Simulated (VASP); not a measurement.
Input of a VASP 6.6.1 run:

INCAR

```
ALGO = Normal
EDIFF = 1E-7
ENCUT = 520
GGA = PS
ISIF = 2
ISMEAR = -4
LASPH = True
LCHARG = False
LREAL = False
LWAVE = False
NBANDS = 15
NELM = 60
PREC = Accurate
SIGMA = 0.1
```

Contents of KPOINTS:

```
k-points
0
Gamma
  13 13 13
```

POSCAR

```
MgMo
1.0
    1.4092649089     -0.8136394745      4.8747169090
    0.0000000000      1.6272789491      4.8747169090
   -1.4092649089     -0.8136394745      4.8747169090
Mg Mo
1 1
Direct
    0.0000000000      0.0000000000      0.0000000000
    0.5000000000      0.5000000000      0.5000000000
```

Potentials or basis: VASP PAW PBE potentials, release 64 (Mg, Mo_sv).

Run with:

```sh
$ cat potpaw_PBE.64/Mg/POTCAR potpaw_PBE.64/Mo_sv/POTCAR > POTCAR
$ mpirun -np 1 vasp_std > vasp.out
```

(1) Estimate the pressure.

(2) Estimate the band gap on the k mesh.

Answers

(1) 0.2 GPa.

(2) zero (bands 8 and 9 overlap by 1.63 eV).

Caveat: the PAW data sets were made with another functional, which shifts forces and pressure a little; tetrahedron occupations give inexact forces and stress in metals.

Cost: the PBEsol single point behind this (2 atoms in its input) took 2 min on one MPI rank of Intel Xeon 8481C. The host was shared, so the time is rough.
